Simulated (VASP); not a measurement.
Here is a VASP 6.6.1 calculation.

File INCAR:

```
SYSTEM = MgSe
PREC = Accurate
ENCUT = 600
EDIFF = 1E-6
ISMEAR = 0
SIGMA = 0.02
LREAL = .FALSE.
LASPH = .TRUE.
NELM = 120
ALGO = Normal
ISIF = 2
LWAVE = .FALSE.
LCHARG = .FALSE.
GGA = PS
NBANDS = 16
GGA_COMPAT = .FALSE.
```

Contents of KPOINTS:

```
regular mesh
0
G
  6 4 6
  0 0 0
```

POSCAR

```
MgSe
1.0
    4.1000012079      0.0000000000      0.0000000000
    0.0000000000      5.7982773853      0.0000000000
    0.0000000000      0.0000000000      4.2780770506
Mg Se
2 2
Direct
    0.0000000000      0.0000000000      0.0000000000
    0.5000000000      0.5000000000      0.4999899000
    0.5000000000      0.2500000000      0.0000000000
    0.0000000000      0.7500000000      0.4999899000
```

Potentials or basis: VASP PAW PBE potentials, release 64 (Mg, Se).

Launch:

```bash
$ cat potpaw_PBE.64/Mg/POTCAR potpaw_PBE.64/Se/POTCAR > POTCAR
$ mpirun -np 1 vasp_std > vasp.out
```

**Question.** Estimate the band gap on the k mesh.

**Answer.** 2.58 eV.

**Question.** What does it give for the largest force?

**Answer.** 0.285 eV/Å.

**Question.** Predict the pressure.

**Answer.** 1.5 GPa.

Forces on the atoms (eV/Å):
```
Mg   0.000 -0.285  0.000
Mg   0.000 -0.285  0.000
Se   0.000  0.285  0.000
Se   0.000  0.285  0.000
```

Caveat: the PAW data sets were made with another functional, which shifts forces and pressure a little. A hybrid or GW would open this gap; PBEsol tends to underestimate it.

Time and hardware: the PBEsol single point behind this (4 atoms in its input) took 64 s of wall time on one MPI rank of Intel Xeon 6975P-C (Granite Rapids). The host was shared with other jobs, which can slow a run.
